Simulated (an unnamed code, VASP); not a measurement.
# Ta3Cu: VASP beside the unnamed code

```
Ta Cu
1.0
    -2.00651    2.00651    4.20817
     2.00651   -2.00651    4.20817
     2.00651    2.00651   -4.20817
Ta Cu
3 1
Direct
  0.75000 0.25000 0.50000
  0.25000 0.75000 0.50000
  0.50000 0.50000 0.00000
  0.00000 0.00000 0.00000
```

Alike in both runs: task single point; functional PBE; k mesh 6 × 6 × 6; occupations gaussian, width 0.1 eV; no spin polarisation.

```csv
,VASP,unnamed code
version,VASP 6.6.1,unnamed code
potentials or method,"VASP PAW PBE potentials, release 64 (Ta_pv, Cu)","scalar-relativistic, plane waves, PAW"
plane-wave cutoff (eV),520,420
valence electrons in the cell,44,58
```

|  | VASP | unnamed code | unnamed code less VASP |
| --- | --- | --- | --- |
| gap on the k mesh at the Fermi level (eV) | none | none | - |
| pressure (GPa) | 0.6 | 0.4 | -0.22 |
| traceless stress, the component that is largest in VASP (GPa) | 0.28 | 0.39 | +0.113 |

A gap of «none» marks a metal or a gap that the smearing closes. The functional is the same, so the differences come from potentials, cutoffs and numerics. VASP's potentials hold 44 valence electrons a cell and the unnamed code's 58, so a difference there can come from the potentials and not from the codes.

The k mesh is coarse, so the values compare programs but aren't converged. Spin-orbit coupling is off throughout.

Time and hardware:

- unnamed code: 1.1 s of wall time on 1 thread of an AMD EPYC 9R45 (Zen 5), started by `dft run input.yaml --threads 1 --pin off --max-ram 2560MiB --backend cpu --events-out ev --progress --plain --runs-dir out`.

Each run was timed once on a host shared with other jobs, which can slow it. A run may also have computed things that aren't shown. The unnamed code was a development build. These times show the scale of the cost.
